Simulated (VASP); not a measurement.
Input of a VASP 6.6.1 run:

INCAR

```
  PREC = Accurate
  ENCUT = 520
  EDIFF = 1E-6
  ISMEAR = 0
  SIGMA = 0.05
  LREAL = Auto
  LASPH = T
  NELM = 60
  ALGO = Normal
  ISIF = 2
  LWAVE = F
  LCHARG = F
  GGA = PE
  NBANDS = 238
```

File KPOINTS:

```
regular mesh
0
Gamma
  2 2 1
```

Contents of POSCAR:

```
SnO2
1.0
   -4.7880040000     -4.8665820000      3.2408980000
   -4.7880040000      4.8665820000      3.2408980000
   -9.5760080000      0.0000000000     -6.4817960000
Sn O
16 32
Direct
    0.7500000000      0.2500000000      0.7500000000
    0.0000000000      0.5000000000      0.5000000000
    0.2500000000      0.7500000000      0.7500000000
    0.2500000000      0.7500000000      0.2500000000
    0.5000000000      0.0000000000      0.0000000000
    0.5000000000      0.0000000000      0.5000000000
    0.7500000000      0.2500000000      0.2500000000
    0.0000000000      0.5000000000      0.0000000000
    0.0000000000      0.0000000000      0.0000000000
    0.2500000000      0.2500000000      0.7500000000
    0.5000000000      0.5000000000      0.0000000000
    0.5000000000      0.5000000000      0.5000000000
    0.7500000000      0.7500000000      0.2500000000
    0.7500000000      0.7500000000      0.7500000000
    0.0000000000      0.0000000000      0.5000000000
    0.2500000000      0.2500000000      0.2500000000
    0.7665160000      0.0875570000      0.9270360000
    0.0165160000      0.3375570000      0.6770360000
    0.2665160000      0.5875570000      0.9270360000
    0.2665160000      0.5875570000      0.4270360000
    0.5165160000      0.8375570000      0.1770360000
    0.5165160000      0.8375570000      0.6770360000
    0.7665160000      0.0875570000      0.4270360000
    0.0165160000      0.3375570000      0.1770360000
    0.8375580000      0.0165150000      0.6770360000
    0.0875580000      0.2665150000      0.4270360000
    0.3375580000      0.5165150000      0.6770360000
    0.3375580000      0.5165150000      0.1770360000
    0.5875580000      0.7665150000      0.9270360000
    0.5875580000      0.7665150000      0.4270360000
    0.8375580000      0.0165150000      0.1770360000
    0.0875580000      0.2665150000      0.9270360000
    0.6624420000      0.4834850000      0.8229640000
    0.9124420000      0.7334850000      0.5729640000
    0.1624430000      0.9834850000      0.8229640000
    0.1624420000      0.9834850000      0.3229640000
    0.4124420000      0.2334850000      0.0729640000
    0.4124420000      0.2334850000      0.5729640000
    0.6624420000      0.4834850000      0.3229640000
    0.9124420000      0.7334850000      0.0729640000
    0.4834840000      0.1624430000      0.8229640000
    0.7334840000      0.4124430000      0.5729640000
    0.9834850000      0.6624430000      0.8229640000
    0.9834840000      0.6624430000      0.3229640000
    0.2334840000      0.9124430000      0.0729640000
    0.2334850000      0.9124430000      0.5729640000
    0.4834850000      0.1624430000      0.3229640000
    0.7334850000      0.4124430000      0.0729640000
```

Potentials or basis: VASP PAW PBE potentials, release 64 (Sn_d, O).

Launch:

```console
$ cat potpaw_PBE.64/Sn_d/POTCAR potpaw_PBE.64/O/POTCAR > POTCAR
$ mpirun -np 1 vasp_std > vasp.out
```

**Question.** What does it give for the largest force?

**Answer.** 0.050 eV/Å.

**Question.** Predict the pressure.

**Answer.** -0.1 GPa.

**Question.** What does it give for the band gap on the k mesh?

**Answer.** 0.79 eV.

Forces on the atoms (eV/Å):
```
Sn   0.000  0.000  0.000
Sn   0.000  0.000  0.000
Sn   0.000  0.000  0.000
Sn   0.000  0.000  0.000
Sn   0.000  0.000  0.000
Sn   0.000  0.000  0.000
Sn   0.000  0.000  0.000
Sn   0.000  0.000  0.000
Sn   0.000  0.000  0.000
Sn   0.000  0.000  0.000
Sn   0.000  0.000  0.000
Sn   0.000  0.000  0.000
Sn   0.000  0.000  0.000
Sn   0.000  0.000  0.000
Sn   0.000  0.000  0.000
Sn   0.000  0.000  0.000
O    0.040 -0.030  0.000
O    0.040 -0.030  0.000
O    0.040 -0.030  0.000
O    0.040 -0.030  0.000
O    0.040 -0.030  0.000
O    0.040 -0.030  0.000
O    0.040 -0.030  0.000
O    0.040 -0.030  0.000
O    0.040  0.030  0.000
O    0.040  0.030  0.000
O    0.040  0.030  0.000
O    0.040  0.030  0.000
O    0.040  0.030  0.000
O    0.040  0.030  0.000
O    0.040  0.030  0.000
O    0.040  0.030  0.000
O   -0.040 -0.030  0.000
O   -0.040 -0.030  0.000
O   -0.040 -0.030  0.000
O   -0.040 -0.030  0.000
O   -0.040 -0.030  0.000
O   -0.040 -0.030  0.000
O   -0.040 -0.030  0.000
O   -0.040 -0.030  0.000
O   -0.040  0.030  0.000
O   -0.040  0.030  0.000
O   -0.040  0.030  0.000
O   -0.040  0.030  0.000
O   -0.040  0.030  0.000
O   -0.040  0.030  0.000
O   -0.040  0.030  0.000
O   -0.040  0.030  0.000
```

Caveat: the k points lie up to 0.59 Å⁻¹ apart; semilocal functionals underestimate gaps, and a narrow one can read as zero; spin-orbit coupling is left out, which moves the levels of the heavy elements.

The PBE single point behind this (48 atoms in its input) needed 25 min on one MPI rank of Intel Xeon Platinum 8259CL (Skylake/Cascade Lake). The host was shared with other jobs.
